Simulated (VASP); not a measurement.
# C in VASP: further runs

The runs below take C through single point, with LDA, r2SCAN, PBE.

Program: VASP 6.6.1. These are calculated values, not measurements. Logs are shortened: lines on timing, memory, paths and dates and some standing lists are left out, and cuts for length are marked.

## Step 1: The cell of the first run

The cell holds a slab with vacuum, 2 atoms: a = 2.444 Å, b = 2.444 Å, c = 23.800 Å, α = 90.00°, β = 90.00°, γ = 120.00°.

## Step 2: Single point, LDA

INCAR

```
SYSTEM = C
  PREC = Accurate
  ENCUT = 520
  EDIFF = 1E-6
  ISMEAR = 0
  SIGMA = 0.05
  LREAL = .FALSE.
  LASPH = .TRUE.
  NELM = 120
  ALGO = Normal
  ISIF = 2
  LWAVE = .FALSE.
  LCHARG = .FALSE.
  LDIPOL = .TRUE.
  IDIPOL = 3
  DIPOL = 0.5 0.5 0.420
  GGA = CA
  NBANDS = 11
  GGA_COMPAT = .FALSE.
  NELMDL = -8
```

KPOINTS

```
regular mesh
0
G
  15 15 1
  0 0 0
```

POSCAR

```
C
1.0
    2.4444896318      0.0000000000      0.0000000000
   -1.2222448159      2.1169901205      0.0000000000
    0.0000000000      0.0000000000     23.8000076080
C
2
Direct
    0.0000000000      0.0000000000      0.4201680927
    0.6666666667      0.3333333333      0.4201680927
```

Potentials or basis: VASP PAW LDA potentials, release 64 (C).

Command:

```
$ cat potpaw_LDA.64/C/POTCAR > POTCAR
$ mpirun -np 1 vasp_std > vasp.out
```

OUTCAR:

```text
SYSTEM = C
   PREC = Accurate
   ENCUT = 520
   EDIFF = 1E-6
   ISMEAR = 0
   LREAL = .FALSE.
   LASPH = .TRUE.
   NELM = 120
   ISIF = 2
   GGA = CA
   NELMDL = -8

 ion  position               nearest neighbor table
   1  0.000  0.000  0.420-   2 1.41   2 1.41   2 1.41
   2  0.667  0.333  0.420-   1 1.41   1 1.41   1 1.41

  LATTYP: Found a hexagonal cell.
 ALAT       =     2.4444896318
 C/A-ratio  =     9.7361867681

  Lattice vectors:

 A1 = (   2.4444896318,   0.0000000000,   0.0000000000)
 A2 = (  -1.2222448159,   2.1169901205,   0.0000000000)
 A3 = (   0.0000000000,   0.0000000000,  23.8000076080)

Analysis of symmetry for initial positions (statically):
=====================================================================
 Subroutine PRICEL returns:
 Original cell was already a primitive cell.

 Routine SETGRP: Setting up the symmetry group for a
 hexagonal supercell.

 Subroutine GETGRP returns: Found 24 space group operations
 (whereof  6 operations were pure point group operations)
 out of a pool of 24 trial point group operations.

The static configuration has the point symmetry C_3v.
 The point group associated with its full space group is D_6h.

Analysis of symmetry for dynamics (positions and initial velocities):
=====================================================================
 Subroutine PRICEL returns:
 Original cell was already a primitive cell.

 Routine SETGRP: Setting up the symmetry group for a
 hexagonal supercell.

 Subroutine GETGRP returns: Found 24 space group operations
 (whereof  6 operations were pure point group operations)
 out of a pool of 24 trial point group operations.

The dynamic configuration has the point symmetry C_3v.
 The point group associated with its full space group is D_6h.

 Subroutine INISYM returns: Found 24 space group operations
 (whereof  6 operations are pure point group operations),
 and found     1 'primitive' translations

----------------------------------------------------------------------------------------

                                     Primitive cell

  volume of cell :     123.1641

  direct lattice vectors                    reciprocal lattice vectors
     2.444489632  0.000000000  0.000000000     0.409083347  0.236184380  0.000000000
    -1.222244816  2.116990121  0.000000000     0.000000000  0.472368761  0.000000000
     0.000000000  0.000000000 23.800007608     0.000000000  0.000000000  0.042016793

  length of vectors
     2.444489632  2.444489632 23.800007608     0.472368761  0.472368761  0.042016793

  position of ions in fractional coordinates (direct lattice)
     0.000000000  0.000000000  0.420168093
     0.666666667  0.333333333  0.420168093

  ion indices of the primitive-cell ions
   primitive index   ion index
                 1           1
                 2           2

----------------------------------------------------------------------------------------

 KPOINTS: regular mesh

Automatic generation of k-mesh.
 Grid dimensions read from file:
 generate k-points for:   15   15    1

 Generating k-lattice:

  Cartesian coordinates                     Fractional coordinates (reciprocal lattice)
     0.027272223  0.015745625  0.000000000     0.066666667  0.000000000  0.000000000
     0.000000000  0.031491251  0.000000000     0.000000000  0.066666667  0.000000000
     0.000000000  0.000000000  0.042016793     0.000000000  0.000000000  1.000000000

  Length of vectors
     0.031491251  0.031491251  0.042016793

  Shift w.r.t. Gamma in fractional coordinates (k-lattice)
     0.000000000  0.000000000  0.000000000

 Subroutine IBZKPT returns following result:
 ===========================================

 Found     27 irreducible k-points:

 Following reciprocal coordinates:
            Coordinates               Weight
  0.000000  0.000000  0.000000      1.000000
  0.066667  0.000000  0.000000      6.000000
  0.133333  0.000000  0.000000      6.000000
  0.200000  0.000000  0.000000      6.000000
  0.266667  0.000000  0.000000      6.000000
  0.333333  0.000000  0.000000      6.000000
[... 16 lines left out ...]
  0.333333  0.200000  0.000000     12.000000
  0.400000  0.200000  0.000000      6.000000
 [... further k-points ...]
   k-points           NKPTS =     27   k-points in BZ     NKDIM =     27   number of bands    NBANDS=     11
   number of dos      NEDOS =    301   number of ions     NIONS =      2
   total plane-waves  NPLWV =  58320
   dimension x,y,z NGX =    18 NGY =   18 NGZ =  180
   dimension x,y,z NGXF=    36 NGYF=   36 NGZF=  360
   ions per type =               2
   NGX,Y,Z   is equivalent  to a cutoff of  12.24, 12.24, 12.57 a.u.
   NGXF,Y,Z  is equivalent  to a cutoff of  24.48, 24.48, 25.15 a.u.
 SYSTEM =  C
   PREC   = accura    normal or accurate (medium, high low for compatibility)
   ISTART =      0    job   : 0-new  1-cont  2-samecut
   ICHARG =      2    charge: 1-file 2-atom 10-const
   ISPIN  =      1    spin polarized calculation?
   LNONCOLLINEAR =      F non collinear calculations
   LSORBIT =      F    spin-orbit coupling
   LASPH  =      T    aspherical Exc in radial PAW
   ENCUT  =  520.0 eV  38.22 Ry    6.18 a.u.   4.55  4.55 44.25*2*pi/ulx,y,z
   NELM   =    120;   NELMIN=  2; NELMDL= -8     # of ELM steps
   EDIFF  = 0.1E-05   stopping-criterion for ELM
   LREAL  =      F    real-space projection
   EDIFFG = 0.1E-04   stopping-criterion for IOM
   NSW    =      0    number of steps for IOM
   IBRION =     -1    ionic relax: 0-MD 1-quasi-New 2-CG
   NFREE  =      0    steps in history (QN), initial steepest desc. (CG)
   ISIF   =      2    stress and relaxation
   ISYM   =      2    0-nonsym 1-usesym 2-fastsym
   POTIM  = 0.5000    time-step for ionic-motion
   TEBEG  =    0.0;   TEEND  =   0.0 temperature during run
   PSTRESS=    0.0 pullay stress
   NELECT =       8.0000    total number of electrons
   NUPDOWN=      -1.0000    fix difference up-down
   EMIN   =  10.00;   EMAX   =-10.00  energy-range for DOS
   EFERMI =   0.00;   METHOD = LEGACY
   ISMEAR =     0;   SIGMA  =   0.05  broadening in eV -4-tet -1-fermi 0-gaus
   EFERMI_NEDOS =   21; number of points for ismear=-14 and -15
   IALGO  =     38    algorithm
   IMIX   =      4    mixing-type and parameters
     AMIX     =   0.40;   BMIX     =  1.00
     AMIX_MAG =   1.60;   BMIX_MAG =  1.00
  volume/ion in A,a.u.               =      61.58       415.58
  Fermi-wavevector in a.u.,A,eV,Ry     =   0.658077  1.243585  5.892214  0.433065
  Thomas-Fermi vector in A             =   1.729786
   LORBIT       =      0    0 simple, 1 ext, 2 COOP (PROOUT), +10 PAW based schemes
   GGA     = CA    functional components
   LHFCALC =     F    Hartree Fock is set to
   AEXX    =    0.0000 exact exchange contribution
   IVDW    =     0    specifies the selected vdW correction
   LEPSILON=     F    determine dielectric tensor
   LRPA    =     F    only Hartree local field effects (RPA)
 non-spin polarized calculation
 Gauss-broadening in eV      SIGMA  =   0.05
  energy-cutoff  :      520.00
  volume of cell :      123.16
 maximum number of plane-waves:      3369
   NGX =  9   NGY =  9   NGZ = 89

 dipolmoment           0.000000      0.000000     -0.000000 electrons x Angstroem

 number of electron       7.9999998 magnetization

 dipolmoment           0.000000      0.000000      0.000001 electrons x Angstroem

 Free energy of the ion-electron system (eV)
  ---------------------------------------------------
  ext. energy  EPLUGINS =         0.00000000
  ---------------------------------------------------
  free energy    TOTEN  =       -20.17297776 eV

  energy without entropy =      -20.17247626  energy(sigma->0) =      -20.17272701

 E-fermi :  -3.1728     XC(G=0):  -1.8802

 val. band max:       -3.1727704414   @ k =   0.3333   0.3333   0.0000
 cond. band min:      -3.1727704384   @ k =   0.3333   0.3333   0.0000
 fundamental gap:      0.0000000030
 Fermi energy:        -3.1727704398

 k-point     1 :       0.0000    0.0000    0.0000
  band No.  band energies     occupation
      1     -22.6812      2.00000
      2     -10.9906      2.00000
      3      -6.2007      2.00000
      4      -6.2007      2.00000
      5       0.1550      0.00000
      6       1.1012      0.00000
      7       1.3674      0.00000
      8       1.9427      0.00000
      9       2.2806      0.00000
     10       3.3764      0.00000
     11       3.8259      0.00000

 k-point     2 :       0.0667    0.0000    0.0000
  band No.  band energies     occupation
      1     -22.5753      2.00000
      2     -10.8622      2.00000
      3      -6.6180      2.00000
      4      -6.4284      2.00000
      5       0.2989      0.00000
      6       1.2479      0.00000
      7       1.5163      0.00000
      8       2.0905      0.00000
      9       2.4284      0.00000
     10       3.5232      0.00000
     11       3.9718      0.00000

 k-point     3 :       0.1333    0.0000    0.0000
  band No.  band energies     occupation
      1     -22.2580      2.00000
      2     -10.4790      2.00000
      3      -7.7324      2.00000
      4      -7.0049      2.00000
      5       0.7306      0.00000
      6       1.6875      0.00000
      7       1.9632      0.00000
      8       2.5337      0.00000
      9       2.8719      0.00000
     10       3.9631      0.00000
     11       4.4087      0.00000
[... 267 lines left out ...]
 k-point    23 :       0.3333    0.2000    0.0000
  band No.  band energies     occupation
      1     -17.6952      2.00000
      2     -14.7729      2.00000
      3     -11.9614      2.00000
      4      -5.3752      2.00000
      5      -1.1134      0.00000
      6       7.1070      0.00000
      7       7.6260      0.00000
      8       7.9978      0.00000
      9       8.6650      0.00000
     10       8.9318      0.00000
     11       9.5143      0.00000

 k-point    24 :       0.4000    0.2000    0.0000
  band No.  band energies     occupation
      1     -16.6934      2.00000
      2     -15.8878      2.00000
      3     -12.0904      2.00000
      4      -4.7027      2.00000
      5      -1.8760      0.00000
      6       7.9309      0.00000
      7       8.0538      0.00000
      8       8.8783      0.00000
      9       9.0413      0.00000
     10      10.3316      0.00000
     11      10.7420      0.00000

 [... further k-points ...]

------------------------ aborting loop because EDIFF is reached ----------------------------------------

 vacuum level on the upper side and lower side of the slab       (xc-potential included)        -0.010        -0.010

  FORCE on cell =-STRESS in cart. coord.  units (eV):
  Direction    XX          YY          ZZ          XY          YZ          ZX
  --------------------------------------------------------------------------------------
  -------------------------------------------------------------------------------------
  Total        0.1521110      0.1521110     -0.0141486      0.0000000     -0.0000000     -0.0000000
  in kB        1.9787321      1.9787321     -0.1840520      0.0000000     -0.0000000     -0.0000000
  external PRESSURE =       1.2578041 kB  Pullay stress =       0.0000000 kB

 VOLUME and BASIS-vectors are now :
 -----------------------------------------------------------------------------
  energy-cutoff  :      520.00
  volume of cell :      123.16
      direct lattice vectors                 reciprocal lattice vectors
     2.444489632  0.000000000  0.000000000     0.409083347  0.236184380  0.000000000
    -1.222244816  2.116990121  0.000000000     0.000000000  0.472368761  0.000000000
     0.000000000  0.000000000 23.800007608     0.000000000  0.000000000  0.042016793

 POSITION                                       TOTAL-FORCE (eV/Angst)
 -----------------------------------------------------------------------------------
      0.00000      0.00000     10.00000         0.000000     -0.000000     -0.000000
      1.22224      0.70566     10.00000        -0.000000      0.000000      0.000000
 -----------------------------------------------------------------------------------
    total drift:                               -0.000000     -0.000000      0.000009

  FREE ENERGIE OF THE ION-ELECTRON SYSTEM (eV)
  ---------------------------------------------------
  free  energy   TOTEN  =       -20.1729777631 eV

  energy  without entropy=      -20.1724762612  energy(sigma->0) =      -20.17272701

 vacuum level on the upper side and lower side of the slab         1.296         1.296
```

It took 37 s on 1 thread of Intel Xeon (Emerald Rapids), shared host; peak memory 0.19 GiB.

Results:

- Free energy: -20.1730 eV
- Band gap on the k mesh: zero (filled and empty bands touch)

## Step 3: Single point, r2SCAN

This run uses another cell than the first one.

POSCAR

```
C
1.0
    2.4557390891      0.0000000000      0.0000000000
   -1.2278695445      2.1267324362      0.0000000000
    0.0000000000      0.0000000000     23.8000076080
C
2
Direct
    0.0000000000      0.0000000000      0.4201680927
    0.6666666667      0.3333333333      0.4201680927
```

INCAR.step1

```
SYSTEM = C
ALGO = Normal
DIPOL = 0.5 0.5 0.420
EDIFF = 1E-5
ENCUT = 580
GGA = PE
GGA_COMPAT = .FALSE.
IDIPOL = 3
ISMEAR = 0
LASPH = .TRUE.
LCHARG = .FALSE.
LDIPOL = .TRUE.
LREAL = .FALSE.
LWAVE = .TRUE.
NBANDS = 11
NELM = 120
NELMDL = -8
PREC = Accurate
SIGMA = 0.05
```

INCAR.step2

```
SYSTEM = C
ALGO = Normal
DIPOL = 0.5 0.5 0.420
EDIFF = 1E-6
ENCUT = 580
GGA_COMPAT = .FALSE.
IDIPOL = 3
ISIF = 2
ISMEAR = 0
ISTART = 1
LASPH = .TRUE.
LCHARG = .FALSE.
LDIPOL = .TRUE.
LMIXTAU = .TRUE.
LREAL = .FALSE.
LWAVE = .FALSE.
METAGGA = R2SCAN
NBANDS = 11
NELM = 120
PREC = Accurate
SIGMA = 0.05
```

KPOINTS

```
k-points
0
G
  15 15 1
  0 0 0
```

Potentials or basis: VASP PAW PBE potentials, release 64 (C).

Command:

```
$ cat potpaw_PBE.64/C/POTCAR > POTCAR
$ cp INCAR.step1 INCAR
$ mpirun -np 1 vasp_std > vasp.out
$ cp INCAR.step2 INCAR
$ mpirun -np 1 vasp_std > vasp.out
```

It took 3.1 min on 1 thread of Intel Xeon 8481C, shared host; peak memory 0.29 GiB.

Results (log left out):

- Free energy: -19.8439 eV
- Band gap on the k mesh: zero (filled and empty bands touch)

Levels at points of the mesh, in eV from the Fermi level:
```csv
k point,band 2,band 3,band 4,band 5,band 6,band 7
"(0.00, 0.00, 0.00)",-8.15,-3.24,-3.24,3.63,4.33,4.38
```

Caveat: the PAW data sets were made with another functional, which shifts forces and pressure a little.

(Part 1 of 2 ends here.)
